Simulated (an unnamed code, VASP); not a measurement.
## P: VASP beside the unnamed code

```
CELL_PARAMETERS angstrom
3.32252 0.00000 0.00000
0.00000 10.19152 0.00000
0.00000 0.00000 4.16686
ATOMIC_POSITIONS crystal
P 0.00000 0.89362 0.92810
P 0.50000 0.89362 0.57190
P 0.50000 0.60638 0.07190
P 0.00000 0.60638 0.42810
P 0.50000 0.39362 0.92810
P 0.00000 0.39362 0.57190
P 0.00000 0.10638 0.07190
P 0.50000 0.10638 0.42810
```

Alike in both runs: task single point; functional PBE; dispersion D3(BJ); k mesh 10 × 4 × 8; occupations gaussian, width 0.1 eV; no spin polarisation.

|  | VASP | unnamed code |
| --- | --- | --- |
| version | VASP 6.6.1 | unnamed code |
| potentials or method | VASP PAW PBE potentials, release 64 (P) | scalar-relativistic, plane waves, PAW |
| plane-wave cutoff (eV) | 520 | 420 |
| valence electrons in the cell | 40 | 40 |

The unnamed code gave:

```
gap on the k mesh at the Fermi level (eV) : none
pressure (GPa)                            : 0.0
rms of the force components (eV/Å)        : 0.003
```

**Question.** Estimate VASP's values.

**Answer.** gap on the k mesh at the Fermi level (eV): none; pressure (GPa): -0.4; rms of the force components (eV/Å): 0.034.

Atom by atom the forces differ by 0.035 eV/Å (rms over components). A gap of «none» marks a metal or a gap that the smearing closes.

How long it took:

- unnamed code: 50 s of wall time on 1 thread of an Arm Neoverse N1, started by `dft run input.yaml --threads 1 --pin off --max-ram 2560MiB --backend cpu --events-out ev --progress --plain --runs-dir out`.

Each time is that of a single run on a host shared with other jobs, which can slow it. A time includes anything else that the run computed. The unnamed code was a development build. These times show the scale of the cost.
